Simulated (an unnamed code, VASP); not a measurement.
GaSb: VASP beside the unnamed code

INCAR

```
PREC     = Accurate       # precision mode
ENCUT    = 600            # plane-wave cutoff, eV
EDIFF    = 1E-7           # SCF threshold, eV
ISMEAR   = -1             # smearing method
SIGMA    = 0.05           # smearing width, eV
LREAL    = F              # projectors in reciprocal space
LASPH    = T              # aspherical terms in the spheres
NELM     = 100            # most SCF steps
ALGO     = Normal         # electronic algorithm
ISIF     = 3              # what is computed and relaxed
LWAVE    = F              # write WAVECAR
LCHARG   = F              # write CHGCAR
GGA      = PE             # functional
IBRION   = 2              # ionic algorithm
NSW      = 60             # ionic steps
EDIFFG   = -0.005         # ionic threshold
```

The input KPOINTS:

```
Automatic mesh
0
Gamma
  13 13 13
```

The input POSCAR:

```
GaSb
1.0
    0.0000000000      2.7216090333      2.7216090333
    2.7216090333      0.0000000000      2.7216090333
    2.7216090333      2.7216090333      0.0000000000
Ga Sb
1 1
Direct
    0.0000000000      0.0000000000      0.0000000000
    0.5000000000      0.5000000000      0.5000000000
```

Input for the unnamed code:

```yaml
crystal:
  lattice:
    - [0.0, 2.7216090333, 2.7216090333]
    - [2.7216090333, 0.0, 2.7216090333]
    - [2.7216090333, 2.7216090333, 0.0]
  atoms:
    - { symbol: Ga, position: [0.0, 0.0, 0.0] }
    - { symbol: Sb, position: [0.5, 0.5, 0.5] }
kpoints:
  mp_grid: { grid: [13, 13, 13] }
scf:
  occupations: { method: fermi_dirac, width: 0.05 }
hamiltonian:
  xc: pbe
  pseudopotentials: { kind: paw }
output:
  forces: true
  stress: true
relax:
  f_tol: 0.005
  max_steps: 40
  cell: {}
```

Alike in both runs: task relaxation of cell and atoms; functional PBE; k mesh 13 × 13 × 13; occupations fermi-dirac, width 0.05 eV; no spin polarisation.

```csv
,VASP,unnamed code
version,VASP 6.6.1,unnamed code
potentials or method,"VASP PAW PBE potentials, release 64 (Ga_d, Sb)","PAW with the unnamed code's default frozen-core files, scalar-relativistic"
plane-wave cutoff (eV),600,420
valence electrons in the cell,18,28
```

The unnamed code gave:

* relaxed volume (Å³/atom): 24.35
* relaxed length of the cell vector where the two differ most in proportion (Å): 4.099

**Question.** Estimate VASP's values.

**Answer.** Relaxed volume (Å³/atom): 24.37; relaxed length of the cell vector where the two differ most in proportion (Å): 4.100.

VASP's potentials hold 18 valence electrons a cell and the unnamed code's 28, so a difference there can come from the potentials and not from the codes.

Neither program's run includes spin-orbit coupling. Noted on VASP's run: the volume moved by over 15 %.

Time and hardware:

|  | VASP | unnamed code |
| --- | --- | --- |
| wall time | not given | 15 s |
| run on | 1 core | 1 thread |
| processor | Intel Xeon 6975P-C (Granite Rapids) | Intel Xeon Platinum 8488C (Sapphire Rapids) |
| launch command | `mpirun -np 1 vasp_std > vasp.out` | `dft run input.yaml --threads 1 --pin off --max-ram 3584MiB --backend cpu --events-out ev --progress --plain --runs-dir out` |

Each time is that of a single run on a shared host, so it is rough. The unnamed code's time covers its whole relaxation, of 7 steps. The unnamed code was a development build.
